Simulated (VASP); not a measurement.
Set up this calculation in VASP 6.6.1, as the native input.

```
Task                   : single point
Functional             : PBE
Potentials or basis    : VASP PAW PBE potentials, release 64 (Zr_sv, Pb_d, C)
Cutoff                 : 600 eV
k mesh                 : 4 × 4 × 2
Occupations            : gaussian, width 0.2 eV
Spin                   : no spin polarisation
Dipole correction      : no
Further INCAR settings : ALGO = Normal; EDIFF = 1e-06; NBANDS = 49
```

The structure of Zr2Pb3C3 lies in POSCAR:

```
Zr2Pb3C3
1.0
    3.6303737977      0.0000000000      0.0000000000
    0.0000000000      4.6990352009      0.0000000000
    0.0000000000      0.0000000000      8.6182234167
Zr Pb C
2 3 3
Direct
    0.0000000000      0.0000000000      0.1597353321
    0.0000000000      0.0000000000      0.8402646679
    0.5000000000      0.5000000000      0.2449666857
    0.5000000000      0.5000000000      0.7550333143
    0.5000000000      0.0000000000      0.5000000000
    0.5000000000      0.0000000000      0.0000000000
    0.0000000000      0.5000000000      0.5000000000
    0.0000000000      0.5000000000      0.0000000000
```

The cell was generated, and may not be a known phase.

The input as run:

INCAR

```
ALGO = Normal
EDIFF = 1E-6
ENCUT = 600
GGA = PE
GGA_COMPAT = F
ISIF = 2
ISMEAR = 0
LASPH = T
LCHARG = F
LREAL = F
LWAVE = F
NBANDS = 49
NELM = 120
PREC = Accurate
SIGMA = 0.2
```

KPOINTS

```
k-points
0
Gamma
  4 4 2
```

Potentials or basis: VASP PAW PBE potentials, release 64 (Zr_sv, Pb_d, C).

Run with:

```bash
$ cat potpaw_PBE.64/Zr_sv/POTCAR potpaw_PBE.64/Pb_d/POTCAR potpaw_PBE.64/C/POTCAR > POTCAR
$ mpirun -np 1 vasp_std > vasp.out
```

It gave:

- Pressure: 0.0 GPa
- Largest force: 0.031 eV/Å
- Band gap on the k mesh: zero (bands 39 and 40 overlap by 1.16 eV)

Caveat: the k points lie up to 0.43 Å⁻¹ apart, too coarse for converged energies and pressures of a metal; spin-orbit coupling is left out, which moves the levels of the heavy elements.

Run time: 7.8 min on 1 thread of Intel Xeon 8259CL, on a shared host, peak memory 0.36 GiB.
